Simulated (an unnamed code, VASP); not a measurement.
**Be3PdCl3 in VASP and in the unnamed code**

Contents of INCAR:

```
PREC = Accurate
ENCUT = 600
EDIFF = 1E-7
ISMEAR = 0
SIGMA = 0.1
LREAL = False
LASPH = True
NELM = 120
ALGO = Normal
ISIF = 3
LWAVE = False
LCHARG = False
GGA = PE
IBRION = 2
NSW = 100
EDIFFG = -0.01
GGA_COMPAT = False
NELMIN = 4
```

The input KPOINTS:

```
Automatic mesh
0
Gamma
  8 8 8
```

Contents of POSCAR:

```
Be3PdCl3
1.0
    4.7584088811      0.0000000000      0.0000000000
    0.0000000000      4.7584088811      0.0000000000
    0.0000000000      0.0000000000      4.7584088811
Be Pd Cl
3 1 3
Direct
    0.5000000000      0.0000000000      0.0000000000
    0.0000000000      0.5000000000      0.0000000000
    0.0000000000      0.0000000000      0.5000000000
    0.0000000000      0.0000000000      0.0000000000
    0.0000000000      0.5000000000      0.5000000000
    0.5000000000      0.0000000000      0.5000000000
    0.5000000000      0.5000000000      0.0000000000
```

Input for the unnamed code:

```yaml
crystal:
  lattice:
    - [4.7584088811, 0.0, 0.0]
    - [0.0, 4.7584088811, 0.0]
    - [0.0, 0.0, 4.7584088811]
  atoms:
    - { symbol: Be, position: [0.5, 0.0, 0.0] }
    - { symbol: Be, position: [0.0, 0.5, 0.0] }
    - { symbol: Be, position: [0.0, 0.0, 0.5] }
    - { symbol: Pd, position: [0.0, 0.0, 0.0] }
    - { symbol: Cl, position: [0.0, 0.5, 0.5] }
    - { symbol: Cl, position: [0.5, 0.0, 0.5] }
    - { symbol: Cl, position: [0.5, 0.5, 0.0] }
basis:
  ecutwfc: 420
kpoints:
  mp_grid: { grid: [8, 8, 8] }
hamiltonian:
  xc: pbe
scf:
  occupations: { method: gaussian, width: 0.1 }
output:
  forces: true
  stress: true
  eigenvalues: true
relax:
  adjacent_minimum: "off"
  f_tol: 0.01
  max_steps: 80
  cell: { stress_tol: 0.05 }
```

Alike in both runs: task relaxation of cell and atoms; functional PBE; k mesh 8 × 8 × 8; occupations gaussian, width 0.1 eV; no spin polarisation.

|  | VASP | unnamed code |
| --- | --- | --- |
| version | VASP 6.6.1 | unnamed code |
| potentials or method | VASP PAW PBE potentials, release 64 (Be, Pd, Cl), cutoff 600 eV | scalar-relativistic, plane waves, PAW |
| valence electrons in the cell | 37 | 45 |

|  | VASP | unnamed code | unnamed code less VASP |
| --- | --- | --- | --- |
| gap on the k mesh at the Fermi level, each at its own relaxed structure (eV) | none | none | - |
| relaxed volume (Å³/atom) | 15.36 | 15.36 | -0.003 |
| relaxed cell length with the largest relative difference (Å) | 4.755 | 4.755 | -0.0003 |

A gap of «none» marks a metal or a gap that the smearing closes. VASP's potentials hold 37 valence electrons a cell and the unnamed code's 45, so a difference there can come from the potentials and not from the codes.

Time and hardware:

- unnamed code: 14 s of wall time on 1 thread of an Intel Xeon Platinum 8488C (Sapphire Rapids), started by `dft run input.yaml --threads 1 --pin off --max-ram 2560MiB --backend cpu --events-out ev --progress --plain --runs-dir out`.

Each run was timed once on a shared host, so it is rough. The unnamed code's time covers its whole relaxation, of 3 steps. The unnamed code was a development build.
